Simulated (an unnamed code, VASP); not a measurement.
Two plane-wave programs on AlGa3N4

```xyz
8
Lattice="5.1389 0.0000 0.0000 0.0000 3.1634 0.0000 -0.0037 0.0000 5.4770" Properties=species:S:1:pos:R:3 pbc="T T T"
Al    0.0005    1.5817    3.6548
Ga    2.5640    1.5817    1.8351
Ga    2.5625    0.0000    4.5539
Ga    5.1376    0.0000    0.9102
N     0.6124    1.5817    1.8655
N     0.5999    0.0000    4.5236
N     3.1867    0.0000    0.9103
N     3.2440    1.5817    3.6546
```

Alike in both runs: functional r2SCAN; k mesh 6 × 8 × 4; occupations gaussian, width 0.02 eV; no spin polarisation.

The unnamed code relaxed the structure, and its values are those at the end. VASP's run is a single point on that final structure, the one shown.

|  | VASP | unnamed code |
| --- | --- | --- |
| version | VASP 6.6.1 | unnamed code |
| potentials or method | VASP PAW PBE potentials, release 64 (Al, Ga_d, N) | scalar-relativistic, plane waves, PAW |
| plane-wave cutoff (eV) | 520 | 500 |
| valence electrons in the cell | 62 | 62 |

|  | VASP | unnamed code | unnamed code less VASP |
| --- | --- | --- | --- |
| gap on the k mesh at the Fermi level (eV) | 2.88 | 2.89 | +0.001 |
| least direct gap on the mesh (eV) | 2.88 | 2.89 | +0.001 |
| pressure (GPa) | 0.7 | 0.0 | -0.75 |
| rms of the force components (eV/Å) | 0.030 | 0.001 | -0.0291 |

VASP's potentials were made for PBE, not for r2SCAN. With one functional, cell and mesh, what is left measures potentials, basis and numerics.

Time and hardware:

- unnamed code: 33 s of wall time on 2 threads of an AMD EPYC 9R45 (Zen 5), started by `dft run input.yaml --threads 2 --pin off --max-ram 5120MiB --backend cpu --events-out ev --progress --plain --runs-dir out`.

Each run was timed once on a host shared with other jobs, which can slow it. The unnamed code's time covers its whole relaxation, of 5 steps. The unnamed code was a development build. These times show the scale of the cost.
